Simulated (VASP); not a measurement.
# CaRe2 (Fm-3m) in VASP: further runs

CaRe2 is run at these levels: PBE; tasks: relaxation of cell and atoms, single point.

Program: VASP 6.6.1. These are calculated values, not measurements. Logs are shortened: lines on timing, memory, paths and dates and some standing lists are left out, and cuts for length are marked.

## Step 1: The cell of the first run

Symmetry: Fm-3m, No. 225, cubic system. Conventional cell: a = 6.063 Å, b = 6.063 Å, c = 6.063 Å, α = 90.00°, β = 90.00°, γ = 90.00°. Within 3.5 Å of Ca (site symmetry m-3m) lie 8 Re at 2.63 Å. Re (site symmetry -43m) has 4 Ca at 2.63 Å and 6 Re at 3.03 Å within 3.5 Å.

## Step 2: Relaxation of cell and atoms, PBE

File INCAR:

```
  PREC = Accurate
  ENCUT = 600
  EDIFF = 1E-6
  ISMEAR = 0
  SIGMA = 0.1
  LREAL = False
  LASPH = True
  NELM = 60
  ALGO = Normal
  ISIF = 3
  LWAVE = False
  LCHARG = False
  GGA = PE
  IBRION = 2
  NSW = 90
  EDIFFG = -0.04
```

File KPOINTS:

```
regular mesh
0
Gamma
  6 6 6
```

File POSCAR:

```
CaRe2
1.0
    0.0000000000      3.0317037914      3.0317037914
    3.0317037914      0.0000000000      3.0317037914
    3.0317037914      3.0317037914      0.0000000000
Ca Re
1 2
Direct
    0.0000000000      0.0000000000      0.0000000000
    0.2500000000      0.2500000000      0.2500000000
    0.7500000000      0.7500000000      0.7500000000
```

Potentials or basis: VASP PAW PBE potentials, release 64 (Ca_sv, Re).

Command:

```sh
cat potpaw_PBE.64/Ca_sv/POTCAR potpaw_PBE.64/Re/POTCAR > POTCAR
mpirun -np 1 vasp_std > vasp.out
```

OUTCAR:

```text
PREC = Accurate
   ENCUT = 600
   EDIFF = 1E-6
   ISMEAR = 0
   LREAL = False
   LASPH = True
   NELM = 60
   ISIF = 3
   GGA = PE
   IBRION = 2
   NSW = 90
   EDIFFG = -0.04

 ion  position               nearest neighbor table
   1  0.000  0.000  0.000-   3 2.63   3 2.63   3 2.63   2 2.63   3 2.63   2 2.63   2 2.63   2 2.63

   2  0.250  0.250  0.250-   1 2.63   1 2.63   1 2.63   1 2.63   3 3.03   3 3.03   3 3.03   3 3.03
                             3 3.03   3 3.03
   3  0.750  0.750  0.750-   1 2.63   1 2.63   1 2.63   1 2.63   2 3.03   2 3.03   2 3.03   2 3.03
                             2 3.03   2 3.03

  LATTYP: Found a face centered cubic cell.
 ALAT       =     6.0634075828

  Lattice vectors:

 A1 = (   0.0000000000,   3.0317037914,   3.0317037914)
 A2 = (   3.0317037914,   0.0000000000,   3.0317037914)
 A3 = (   3.0317037914,   3.0317037914,   0.0000000000)

Analysis of symmetry for initial positions (statically):
=====================================================================
 Subroutine PRICEL returns:
 Original cell was already a primitive cell.

 Routine SETGRP: Setting up the symmetry group for a
 face centered cubic supercell.

 Subroutine GETGRP returns: Found 48 space group operations
 (whereof 48 operations were pure point group operations)
 out of a pool of 48 trial point group operations.

The static configuration has the point symmetry O_h .

Analysis of symmetry for dynamics (positions and initial velocities):
=====================================================================
 Subroutine PRICEL returns:
 Original cell was already a primitive cell.

 Routine SETGRP: Setting up the symmetry group for a
 face centered cubic supercell.

 Subroutine GETGRP returns: Found 48 space group operations
 (whereof 48 operations were pure point group operations)
 out of a pool of 48 trial point group operations.

The dynamic configuration has the point symmetry O_h .

 Subroutine INISYM returns: Found 48 space group operations
 (whereof 48 operations are pure point group operations),
 and found     1 'primitive' translations

----------------------------------------------------------------------------------------

                                     Primitive cell

  volume of cell :      55.7302

  direct lattice vectors                    reciprocal lattice vectors
[... 69 lines left out ...]
   NGXF,Y,Z  is equivalent  to a cutoff of  27.92, 27.92, 27.92 a.u.
 SYSTEM =  unknown system
   PREC   = accura    normal or accurate (medium, high low for compatibility)
   ISTART =      0    job   : 0-new  1-cont  2-samecut
   ICHARG =      2    charge: 1-file 2-atom 10-const
   ISPIN  =      1    spin polarized calculation?
   LNONCOLLINEAR =      F non collinear calculations
   LSORBIT =      F    spin-orbit coupling
   LASPH  =      T    aspherical Exc in radial PAW
   ENCUT  =  600.0 eV  44.10 Ry    6.64 a.u.   8.56  8.56  8.56*2*pi/ulx,y,z
   NELM   =     60;   NELMIN=  2; NELMDL= -5     # of ELM steps
   EDIFF  = 0.1E-05   stopping-criterion for ELM
   LREAL  =      F    real-space projection
   EDIFFG = -.4E-01   stopping-criterion for IOM
   NSW    =     90    number of steps for IOM
   IBRION =      2    ionic relax: 0-MD 1-quasi-New 2-CG
   NFREE  =      1    steps in history (QN), initial steepest desc. (CG)
   ISIF   =      3    stress and relaxation
   ISYM   =      2    0-nonsym 1-usesym 2-fastsym
   POTIM  = 0.5000    time-step for ionic-motion
   TEBEG  =    0.0;   TEEND  =   0.0 temperature during run
   PSTRESS=    0.0 pullay stress
   NELECT =      24.0000    total number of electrons
   NUPDOWN=      -1.0000    fix difference up-down
   EMIN   =  10.00;   EMAX   =-10.00  energy-range for DOS
   EFERMI =   0.00;   METHOD = LEGACY
   ISMEAR =     0;   SIGMA  =   0.10  broadening in eV -4-tet -1-fermi 0-gaus
   EFERMI_NEDOS =   21; number of points for ismear=-14 and -15
   IALGO  =     38    algorithm
   IMIX   =      4    mixing-type and parameters
     AMIX     =   0.40;   BMIX     =  1.00
     AMIX_MAG =   1.60;   BMIX_MAG =  1.00
  volume/ion in A,a.u.               =      18.58       125.36
  Fermi-wavevector in a.u.,A,eV,Ry     =   1.236275  2.336221 20.794822  1.528376
  Thomas-Fermi vector in A             =   2.370890
   LORBIT       =      0    0 simple, 1 ext, 2 COOP (PROOUT), +10 PAW based schemes
   GGA     = PE    functional components
   LHFCALC =     F    Hartree Fock is set to
   AEXX    =    0.0000 exact exchange contribution
   IVDW    =     0    specifies the selected vdW correction
   LEPSILON=     F    determine dielectric tensor
   LRPA    =     F    only Hartree local field effects (RPA)
 conjugate gradient relaxation of ions
 non-spin polarized calculation
 Gauss-broadening in eV      SIGMA  =   0.10
  energy-cutoff  :      600.00
  volume of cell :       55.73
 maximum number of plane-waves:      1874
 NGX is ok and might be reduce to    36

--------------------------------------- Ionic step        1  -------------------------------------------

 number of electron      24.0000000 magnetization

 Free energy of the ion-electron system (eV)
  ---------------------------------------------------
  ext. energy  EPLUGINS =         0.00000000
  ---------------------------------------------------
  free energy    TOTEN  =       -18.54674479 eV

  energy without entropy =      -18.52096821  energy(sigma->0) =      -18.53385650

------------------------ aborting loop because EDIFF is reached ----------------------------------------

  FORCE on cell =-STRESS in cart. coord.  units (eV):
  Direction    XX          YY          ZZ          XY          YZ          ZX
  --------------------------------------------------------------------------------------
  -------------------------------------------------------------------------------------
  Total        3.3615583      3.3615583      3.3615583     -0.0000000      0.0000000      0.0000000
  in kB       96.6408941     96.6408941     96.6408941     -0.0000000      0.0000000      0.0000000
  external PRESSURE =      96.6408941 kB  Pullay stress =       0.0000000 kB
[... 61 lines left out ...]
--------------------------------------- Ionic step        3  -------------------------------------------

 number of electron      24.0000000 magnetization

 Free energy of the ion-electron system (eV)
  ---------------------------------------------------
  ext. energy  EPLUGINS =         0.00000000
  ---------------------------------------------------
  free energy    TOTEN  =       -18.68786749 eV

  energy without entropy =      -18.65211964  energy(sigma->0) =      -18.66999357

 E-fermi :   4.1376     XC(G=0): -11.2947

 val. band max:        4.1082865600   @ k =   0.5000   0.1667   0.0000
 cond. band min:       4.1582111987   @ k =   0.5000   0.5000   0.0000
 fundamental gap:      0.0499246387
 Fermi energy:         4.1376145595

 k-point     1 :       0.0000    0.0000    0.0000
  band No.  band energies     occupation
      1     -34.1921      2.00000
      2     -15.5309      2.00000
      3     -15.5309      2.00000
      4     -15.5309      2.00000
      5      -1.9505      2.00000
      6       1.0035      2.00000
[... 323 lines left out ...]
  FREE ENERGIE OF THE ION-ELECTRON SYSTEM (eV)
  ---------------------------------------------------
  free  energy   TOTEN  =       -18.6878674942 eV

  energy  without entropy=      -18.6521196368  energy(sigma->0) =      -18.66999357

 reached required accuracy - stopping structural energy minimisation
```

CONTCAR:

```text
CaRe2
   1.00000000000000
    -0.0000000000000000    3.1218710997128341    3.1218710997128341
     3.1218710997128341    0.0000000000000000    3.1218710997128341
     3.1218710997128341    3.1218710997128341    0.0000000000000000
  Ca              Re
     1     2
Direct
     0.0000000000000000    0.0000000000000000    0.0000000000000000
     0.2500000000000000    0.2500000000000000    0.2500000000000000
     0.7500000000000000    0.7500000000000000    0.7500000000000000

  0.00000000E+00  0.00000000E+00  0.00000000E+00
  0.00000000E+00  0.00000000E+00  0.00000000E+00
  0.00000000E+00  0.00000000E+00  0.00000000E+00
```

It took 33 s on 1 thread of Intel Xeon 6975P-C (Granite Rapids), shared host; peak memory 0.22 GiB.

What came out:

```
Free energy                           : -18.6879 eV
Relaxed volume                        : 20.28 Å³/atom
Relaxed cell                          : a = 4.415 Å, b = 4.415 Å, c = 4.415 Å, α = 60.00°, β = 60.00°, γ = 60.00°
Space group after relaxing (to 0.1 Å) : Fm-3m (No. 225)
Energy gained by relaxing             : 47.0 meV/atom
Ionic steps                           : 3
Pressure after relaxing               : 0.0 GPa
Band gap on the k mesh                : zero (bands 12 and 13 overlap by 1.54 eV)
```

Step by step:
```tsv
step	energy change (eV)	largest force (eV/Å)	pressure (GPa)	volume (Å³)
1	0.0000	0.0000	9.66	55.73
2	-0.0611	0.0000	-5.41	65.27
3	-0.1411	0.0000	-0.04	60.85
```

Final structure:
```xyz
3
Lattice="0.0000 3.1219 3.1219 3.1219 0.0000 3.1219 3.1219 3.1219 0.0000" Properties=species:S:1:pos:R:3 pbc="T T T"
Ca    0.0000    0.0000    0.0000
Re    1.5609    1.5609    1.5609
Re    4.6828    4.6828    4.6828
```

Caveat: the highest band is partly filled, so the run has too few bands; spin-orbit coupling is left out, which moves the levels of the heavy elements.

## Step 3: Single point, PBE

This run uses another cell than the first one, of 20.29 Å³/atom.

File INCAR:

```
PREC     = Accurate       # precision mode
ENCUT    = 520            # plane-wave cutoff, eV
EDIFF    = 1E-6           # SCF threshold, eV
ISMEAR   = 0              # smearing method
SIGMA    = 0.1            # smearing width, eV
LREAL    = F              # projectors in reciprocal space
LASPH    = T              # aspherical terms in the spheres
NELM     = 80             # most SCF steps
ALGO     = Fast           # electronic algorithm
ISIF     = 2              # what is computed and relaxed
LWAVE    = F              # write WAVECAR
LCHARG   = F              # write CHGCAR
GGA      = PE             # functional
NBANDS   = 19             # bands
```

File KPOINTS:

```
regular mesh
0
Gamma
  14 14 14
```

File POSCAR:

```
CaRe2
1.0
    0.0000000000      3.1222650662      3.1222650662
    3.1222650662      0.0000000000      3.1222650662
    3.1222650662      3.1222650662      0.0000000000
Ca Re
1 2
Direct
    0.0000000000      0.0000000000      0.0000000000
    0.2500000000      0.2500000000      0.2500000000
    0.7500000000      0.7500000000      0.7500000000
```

Potentials or basis: VASP PAW PBE potentials, release 64 (Ca_sv, Re).

Command:

```sh
cat potpaw_PBE.64/Ca_sv/POTCAR potpaw_PBE.64/Re/POTCAR > POTCAR
mpirun -np 1 vasp_std > vasp.out
```

Wall time 3.7 min (1 thread of Intel Xeon 6975P-C (Granite Rapids), shared host); peak memory 0.31 GiB.

It converged, with:

```yaml
Free_energy: -18.7383 eV
Pressure: 0.1 GPa
Band_gap_on_the_k_mesh: zero (bands 12 and 13 overlap by 1.54 eV)
```

Levels at points of the mesh, in eV from the Fermi level:
```csv
k point,band 10,band 11,band 12,band 13,band 14,band 15
"(0.00, 0.00, 0.00)",-1.68,0.63,0.63,0.63,2.74,2.74
"(0.50, 0.00, 0.00)",-0.98,-0.94,-0.90,-0.90,0.03,0.03
"(0.50, 0.50, 0.00)",-0.72,-0.28,-0.01,-0.01,1.41,2.63
```

Caveat: spin-orbit coupling is left out, which moves the levels of the heavy elements.

## Step 4: Relaxation of cell and atoms, PBE

This run uses another cell than the first one, of 20.26 Å³/atom.

File INCAR:

```
PREC = Accurate
ENCUT = 600
EDIFF = 1E-6
ISMEAR = 0
SIGMA = 0.1
LREAL = False
LASPH = True
NELM = 60
ALGO = Fast
ISIF = 3
LWAVE = False
LCHARG = False
GGA = PE
IBRION = 2
NSW = 100
EDIFFG = -0.01
```

File KPOINTS:

```
Automatic mesh
0
Gamma
  14 14 14
```

File POSCAR:

```
CaRe2
1.0
    0.0000000000      3.1205272089      3.1205272089
    3.1205272089      0.0000000000      3.1205272089
    3.1205272089      3.1205272089      0.0000000000
Ca Re
1 2
Direct
    0.0000000000      0.0000000000      0.0000000000
    0.2500000000      0.2500000000      0.2500000000
    0.7500000000      0.7500000000      0.7500000000
```

Command:

```sh
cat potpaw_PBE.64/Ca_sv/POTCAR potpaw_PBE.64/Re/POTCAR > POTCAR
mpirun -np 1 vasp_std > vasp.out
```

Run time: 4.1 min. Hardware: 1 thread of Intel Xeon 6975P-C (Granite Rapids), shared host; peak memory 0.32 GiB.

It converged, with:

```
Free energy                           : -18.7406 eV
Relaxed volume                        : 20.32 Å³/atom
Relaxed cell                          : a = 4.418 Å, b = 4.418 Å, c = 4.418 Å, α = 60.00°, β = 60.00°, γ = 60.00°
Space group after relaxing (to 0.1 Å) : Fm-3m (No. 225)
Energy gained by relaxing             : 0.0 meV/atom
Ionic steps                           : 3
Pressure after relaxing               : 0.0 GPa
Band gap on the k mesh                : zero (bands 12 and 13 overlap by 1.54 eV)
```

Final structure:
```xyz
3
Lattice="0.0000 3.1238 3.1238 3.1238 0.0000 3.1238 3.1238 3.1238 0.0000" Properties=species:S:1:pos:R:3 pbc="T T T"
Ca    0.0000    0.0000    0.0000
Re    1.5619    1.5619    1.5619
Re    4.6857    4.6857    4.6857
```

Levels at points of the mesh, in eV from the Fermi level:
```
           k point  band 10  band 11  band 12  band 13  band 14  band 15
(0.00, 0.00, 0.00)    -1.68     0.63     0.63     0.63     2.73     2.80
(0.50, 0.00, 0.00)    -0.97    -0.94    -0.90    -0.90     0.03     0.03
(0.50, 0.50, 0.00)    -0.72    -0.28    -0.01    -0.01     1.41     3.34
```

Caveat: the highest band is partly filled, so the run has too few bands; spin-orbit coupling is left out, which moves the levels of the heavy elements.

## Step 5: The runs side by side

```tsv
task	cell	k mesh	cutoff (eV)	gap on the mesh (eV)	pressure (GPa)	relaxed volume (Å³/atom)
relaxation of cell and atoms	relaxed from a = 4.287 Å, angles 60.0°, 3 atoms	6 × 6 × 6	600	none	0.0	20.28
single point	a = 4.416 Å, angles 60.0°, 3 atoms	14 × 14 × 14	520	none	0.1	-
relaxation of cell and atoms	relaxed from a = 4.413 Å, angles 60.0°, 3 atoms	14 × 14 × 14	600	none	0.0	20.32
```

Alike in all rows: level PBE; potentials or basis VASP PAW PBE potentials, release 64 (Ca_sv, Re); no spin polarisation; smearing gaussian 0.1 eV.

Caveats: spin-orbit coupling is left out, which moves the levels of the heavy elements; the highest band is partly filled, so the run has too few bands (at least some runs).

Absolute energies hang on the potentials; compare differences alone.

The gap in the log of VASP goes by the Fermi energy; the results here count the filled bands.